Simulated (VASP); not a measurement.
# Hf7O16 (a cell with a defect) in VASP: electric field gradients with LDA

Aim: the electric field gradients of Hf7O16 (a cell with a defect) with LDA.

Program: VASP 6.6.1. These are calculated values, not measurements. Logs are shortened: lines on timing, memory, paths and dates and some standing lists are left out, and cuts for length are marked.

## (1) The cell of the first run

The cell holds a defect, 23 atoms: a = 7.404 Å, b = 6.732 Å, c = 7.286 Å, α = 63.61°, β = 65.35°, γ = 61.84°.

## (2) Electric field gradients, LDA, collinear spin

INCAR

```
PREC = Accurate
ENCUT = 520
EDIFF = 1E-8
ISMEAR = -1
SIGMA = 0.01
LREAL = Auto
LASPH = T
NELM = 150
ALGO = Normal
ISIF = 2
LWAVE = F
LCHARG = F
ISPIN = 2
MAGMOM = 0 0 0 0 0 0 0 0 0.5 0.5 0 0 0 0.5 0 0.5 0 0.5 0 0 0 0 0.5
LORBIT = 11
LMAXMIX = 4
GGA = CA
LEFG = T
NELECT = 168.0
NBANDS = 104
KPAR = 4
```

KPOINTS

```
regular mesh
0
Gamma
  3 3 3
```

POSCAR

```
Hf7O16
1.0
   -0.8586630598      5.1857000000      5.2138671406
    4.2593369402      0.0000000000      5.2138671406
    5.1180000000      5.1857000000      0.0000000000
Hf O
7 16
Direct
    0.4912144232      0.7251184179      0.5501547405
    0.0572484581      0.2396131109      0.4686202337
    0.5695595823      0.7247069544      0.9773416134
    0.5282013819      0.2754209338      0.4292596213
    0.0042559147      0.7833109418      0.9579283044
    0.4320578618      0.2735858572      0.0078804371
    0.9500830360      0.7663018455      0.5178979505
    0.4018163985      0.0841013767      0.3575631691
    0.8954794417      0.6186106431      0.8503473903
    0.8491377579      0.1480954729      0.4330169188
    0.3575848486      0.6695548072      0.8849699721
    0.1116494046      0.4287812559      0.1458301767
    0.5969702066      0.9160875808      0.6369545459
    0.6083816011      0.3621211434      0.1017423127
    0.1579370495      0.8418028534      0.5862565360
    0.3129425334      0.0054042256      0.0673164181
    0.8048367007      0.5183483819      0.5645474454
    0.0639652236      0.0978458871      0.7851871250
    0.5617333357      0.6210558005      0.2956971753
    0.2049637141      0.4708199997      0.4586403275
    0.6891031828      0.9801359236      0.9578118949
    0.4575141741      0.3814163089      0.6916723580
    0.9127047343      0.8537073444      0.2276825766
```

Potentials or basis: VASP PAW LDA potentials, release 64 (Hf_pv, O).

Run with:

```
$ cat potpaw_LDA.64/Hf_pv/POTCAR potpaw_LDA.64/O/POTCAR > POTCAR
$ mpirun -np 4 vasp_std > vasp.out
```

OUTCAR:

```text
PREC = Accurate
   ENCUT = 520
   EDIFF = 1E-8
   ISMEAR = -1
   LREAL = Auto
   LASPH = T
   NELM = 150
   ISIF = 2
   ISPIN = 2
   LORBIT = 11
   GGA = CA
   NELECT = 168.0

 ion  position               nearest neighbor table
   1  0.491  0.725  0.550-  19 2.05  17 2.09   8 2.12  15 2.14  11 2.14  22 2.17  13 2.18   4 3.38
                             3 3.39   6 3.40   7 3.44   2 3.45   4 3.53   5 3.57
   2  0.057  0.240  0.469-  10 2.05  17 2.07  18 2.08  12 2.09   8 2.18  20 2.25  15 2.25   6 3.34
                             7 3.40   1 3.45   7 3.47   4 3.49   5 3.54
   3  0.570  0.725  0.977-  16 2.07   9 2.07  19 2.09  14 2.11  11 2.17  13 2.20  21 2.21   4 3.36
                             7 3.36   5 3.36   1 3.39   6 3.43   6 3.53
   4  0.528  0.275  0.429-  14 2.07  20 2.09  22 2.11  10 2.12  13 2.15  19 2.18   8 2.23   3 3.36
                             1 3.38   7 3.40   6 3.43   2 3.49   1 3.53
   5  0.004  0.783  0.958-  23 1.99  21 2.07  18 2.08  12 2.10   9 2.15  11 2.24  15 2.38   3 3.36
                             6 3.40   7 3.45   2 3.54   1 3.57
   6  0.432  0.274  0.008-  22 2.04  21 2.04  12 2.08  14 2.09  16 2.17   8 2.25  11 2.26   2 3.34
                             5 3.40   1 3.40   3 3.43   4 3.43   3 3.53
   7  0.950  0.766  0.518-  23 2.03  20 2.06   9 2.11  15 2.12  10 2.17  17 2.22  13 2.24   3 3.36
                             4 3.40   2 3.40   1 3.44   5 3.45   2 3.47
   8  0.402  0.084  0.358-   1 2.12   2 2.18   4 2.23   6 2.25
   9  0.895  0.619  0.850-   3 2.07   7 2.11   5 2.15
  10  0.849  0.148  0.433-   2 2.05   4 2.12   7 2.17
  11  0.358  0.670  0.885-   1 2.14   3 2.17   5 2.24   6 2.26
  12  0.112  0.429  0.146-   6 2.08   2 2.09   5 2.10
  13  0.597  0.916  0.637-   4 2.15   1 2.18   3 2.20   7 2.24
  14  0.608  0.362  0.102-   4 2.07   6 2.09   3 2.11
  15  0.158  0.842  0.586-   7 2.12   1 2.14   2 2.25   5 2.38
  16  0.313  0.005  0.067-   3 2.07   6 2.17
  17  0.805  0.518  0.565-   2 2.07   1 2.09   7 2.22
  18  0.064  0.098  0.785-   5 2.08   2 2.08
  19  0.562  0.621  0.296-   1 2.05   3 2.09   4 2.18
  20  0.205  0.471  0.459-   7 2.06   4 2.09   2 2.25
  21  0.689  0.980  0.958-   6 2.04   5 2.07   3 2.21
  22  0.458  0.381  0.692-   6 2.04   4 2.11   1 2.17
  23  0.913  0.854  0.228-   5 1.99   7 2.03

  LATTYP: Found a base centered monoclinic cell.
 ALAT       =    10.2360000000
 B/A-ratio  =     1.0132278234
 C/A-ratio  =     0.6577262167
 COS(beta)  =    -0.6326544493

  Lattice vectors:

 A1 = (  -5.1180000000,   5.1857000000,   0.0000000000)
 A2 = (  -5.1180000000,  -5.1857000000,   0.0000000000)
 A3 = (   4.2593369402,   0.0000000000,   5.2138671406)

Analysis of symmetry for initial positions (statically):
[... 3026 lines left out ...]
      3.36983      2.72700      1.54780         0.052587      0.277948     -0.050494
      7.59975      8.02177      6.74813         0.290711      0.011312      0.038192
      2.91651      4.96511      4.18998         0.028865     -0.085046      0.100754
      8.23541      4.98960      4.10627         0.090617     -0.097815      0.199980
      0.83463      2.28139      3.67913        -0.077612      0.042975     -0.243792
[... 15 lines left out ...]
      4.77171      5.95934      4.37407         0.005480      0.059487      0.216169
      4.01780      5.91371      9.20984        -0.201640      0.218306     -0.138748
 -----------------------------------------------------------------------------------
    total drift:                                0.003709      0.003357     -0.000283

  FREE ENERGIE OF THE ION-ELECTRON SYSTEM (eV)
  ---------------------------------------------------
  free  energy   TOTEN  =      -233.3002230711 eV

  energy  without entropy=     -233.2984461616  energy(sigma->0) =     -233.29933462

 Electric field gradients (V/A^2)
---------------------------------------------------------------------
 ion       V_xx      V_yy      V_zz      V_xy      V_xz      V_yz
---------------------------------------------------------------------
   1     -19.403   -80.540    99.943   -20.019   -77.824   -18.529
   2      71.981   -81.789     9.807   -25.080    34.146     5.600
   3     -13.451   -19.582    33.033    81.685   -33.038    14.719
   4      53.874  -138.896    85.021   -27.260     8.881   -23.076
   5       9.322   -27.822    18.501    18.120  -105.167    39.827
   6    -100.512   -10.428   110.940    40.492   -38.221   -20.894
[... 15 lines left out ...]
  22      -4.973    -4.934     9.907     8.756    -1.678     1.102
  23     -13.309   -18.726    32.035     3.107    -3.684   -12.786
---------------------------------------------------------------------

 Electric field gradients after diagonalization (V/A^2)
 (convention: |V_zz| > |V_xx| > |V_yy|)
----------------------------------------------------------------------
 ion       V_xx      V_yy      V_zz     asymmetry (V_yy - V_xx)/ V_zz
----------------------------------------------------------------------
   1     -97.864   -40.754   138.617       0.412
   2     -87.090    -2.512    89.602       0.944
   3      71.097    35.284  -106.381       0.337
   4      91.281    53.439  -144.720       0.261
   5    -111.386    -9.662   121.048       0.840
   6    -119.626    -3.935   123.562       0.936
[... 15 lines left out ...]
  22      10.096     3.777   -13.872       0.455
  23     -22.308   -13.146    35.454       0.258
----------------------------------------------------------------------

           NMR quadrupolar parameters

 Cq : quadrupolar parameter    Cq=e*Q*V_zz/h
 eta: asymmetry parameters     (V_yy - V_xx)/ V_zz
 Q  : nuclear electric quadrupole moment in mb (millibarn)
----------------------------------------------------------------------
 ion       Cq(MHz)       eta       Q (mb)
----------------------------------------------------------------------
   1       0.335       0.412       1.000
   2       0.217       0.944       1.000
   3      -0.257       0.337       1.000
   4      -0.350       0.261       1.000
   5       0.293       0.840       1.000
   6       0.299       0.936       1.000
[... 15 lines left out ...]
  22      -0.034       0.455       1.000
  23       0.086       0.258       1.000
----------------------------------------------------------------------

 total charge

# of ion       s       p       d       tot
------------------------------------------
    1        0.329   6.683   1.576   8.588
    2        0.328   6.672   1.576   8.576
    3        0.329   6.666   1.600   8.594
    4        0.323   6.662   1.551   8.537
    5        0.330   6.658   1.607   8.595
    6        0.332   6.683   1.603   8.618
[... 15 lines left out ...]
   22        1.552   3.520   0.000   5.072
   23        1.563   3.455   0.000   5.019
--------------------------------------------------
tot         27.188 102.592  11.102 140.882

 magnetization (x)

# of ion       s       p       d       tot
------------------------------------------
    1        0.000   0.000   0.004   0.005
    2        0.001  -0.003   0.013   0.011
    3        0.002  -0.000   0.010   0.011
    4        0.000  -0.001   0.004   0.004
    5        0.002  -0.001   0.018   0.019
    6        0.001  -0.000   0.009   0.011
[... 15 lines left out ...]
   22       -0.001  -0.051   0.000  -0.051
   23       -0.002  -0.173   0.000  -0.176
--------------------------------------------------
tot         -0.018  -1.706   0.066  -1.658
```

stdout:

```text
POSCAR found type information on POSCAR HfO
 POSCAR found :  2 types and      23 ions
 scaLAPACK will be used
 LDA part: xc-table for (Slater(with rela. corr.)+CA(PZ))
 , standard interpolation
 POSCAR, INCAR and KPOINTS ok, starting setup
 FFT: planning ... GRIDC
 FFT: planning ... GRID_SOFT
 FFT: planning ... GRID
 WAVECAR not read
 entering main loop
 the old and the new charge density differ
 old charge density:   166.00000 new  168.00000
BRMIX: very serious problems
 the old and the new charge density differ
 old charge density:   166.00000 new  168.00000
BRMIX: very serious problems
 the old and the new charge density differ
 old charge density:   166.00000 new  168.00000
BRMIX: very serious problems
 the old and the new charge density differ
 old charge density:   166.00000 new  168.00000
    0.157E+02
ion   1
     0.0000654     0.6460609     0.3484398    -1.3005882     1.5899864    -0.4941522
     0.0000901     0.6460609     0.3484398    -1.3005882     1.5899864    -0.4941522
     0.0001241     0.6460609     0.3484398    -1.3005882     1.5899864    -0.4941522
     0.0001709     0.6460609     0.3484398    -1.3005882     1.5899864    -0.4941522
[... 105 lines left out ...]
ion  11
     0.0000293     2.4584857    -3.8162435     1.6527995     0.2515148    -2.6474381
     0.0000403     2.4584857    -3.8162435     1.6527994     0.2515148    -2.6474381
     0.0000555     2.4584857    -3.8162435     1.6527994     0.2515148    -2.6474380
     0.0000765
```

It took 12 min on 4 MPI ranks of Intel Xeon Platinum 8488C (Sapphire Rapids), shared host; peak memory 0.66 GiB.

What came out:

| Item | Value |
| --- | --- |
| Free energy | -233.3002 eV |
| Largest force | 0.737 eV/Å |
| Net moment | -2.00 μB per cell |
| Site moments | Hf +0.01, +0.00, +0.02 (each value once); O -0.02, -0.05, -0.04, -0.01, -0.10, -0.40, -0.11, -0.45, -0.07, -0.18 (each value once) μB |
| Largest electric field gradient by atom | Hf +138.6, +89.6, -106.4, -144.7, +121.0, +123.6, +218.4; O -8.4, +17.5, +10.9, -19.6, -25.9, -13.1, +13.9, +25.6, +110.2, +17.9, +81.5, +10.8, -13.5, +28.3, -13.9, +35.5 V/Å² |
| Valence electrons inside the program's atomic spheres | Hf 8.59, 8.58, 8.54, 8.60, 8.62 (each value once); O 5.08, 5.06, 5.07, 5.09, 4.92, 5.05, 4.93, 5.02 (each value once) |

Forces on the atoms (eV/Å):
```
Hf   0.030 -0.039 -0.128
Hf   0.053  0.278 -0.050
Hf   0.291  0.011  0.038
Hf   0.029 -0.085  0.101
Hf   0.091 -0.098  0.200
Hf  -0.078  0.043 -0.244
Hf   0.021 -0.044 -0.101
O    0.199  0.023  0.010
O    0.368 -0.399  0.336
O    0.077  0.152 -0.155
O   -0.228  0.008 -0.033
O    0.031  0.215  0.246
O   -0.226  0.042  0.000
O    0.434 -0.244 -0.209
O    0.020 -0.069 -0.026
O   -0.403  0.338  0.517
O   -0.090 -0.152  0.215
O   -0.428 -0.340 -0.349
O    0.044  0.005 -0.227
O   -0.021 -0.010 -0.113
O   -0.017  0.087 -0.107
O    0.005  0.059  0.216
O   -0.202  0.218 -0.139
```

Electric field gradients, principal values (V/Å²):
| atom | least | middle | greatest (by size) |
| --- | --- | --- | --- |
| 1 Hf | -40.754 | -97.864 | 138.617 |
| 2 Hf | -2.512 | -87.090 | 89.602 |
| 3 Hf | 35.284 | 71.097 | -106.381 |
| 4 Hf | 53.439 | 91.281 | -144.720 |
| 5 Hf | -9.662 | -111.386 | 121.048 |
| 6 Hf | -3.935 | -119.626 | 123.562 |
| 7 Hf | -29.581 | -188.826 | 218.407 |
| 8 O | 0.761 | 7.606 | -8.367 |
| 9 O | -1.599 | -15.888 | 17.487 |
| 10 O | -0.035 | -10.831 | 10.866 |
| 11 O | 3.325 | 16.266 | -19.591 |
| 12 O | 9.600 | 16.313 | -25.914 |
| 13 O | 2.776 | 10.335 | -13.111 |
| 14 O | -1.360 | -12.525 | 13.886 |
| 15 O | -9.758 | -15.836 | 25.594 |
| 16 O | -46.021 | -64.223 | 110.244 |
| 17 O | -1.484 | -16.416 | 17.900 |
| 18 O | -32.671 | -48.815 | 81.485 |
| 19 O | -2.581 | -8.238 | 10.819 |
| 20 O | 2.668 | 10.808 | -13.475 |
| 21 O | -8.554 | -19.709 | 28.262 |
| 22 O | 3.777 | 10.096 | -13.872 |
| 23 O | -13.146 | -22.308 | 35.454 |

Caveat: the k points lie up to 0.37 Å⁻¹ apart; the cell carries a net charge on a neutralising background, which shifts energy and pressure; without QUAD_EFG the Cq values of the log hold for a quadrupole moment of 1 mb, not for the nuclei.
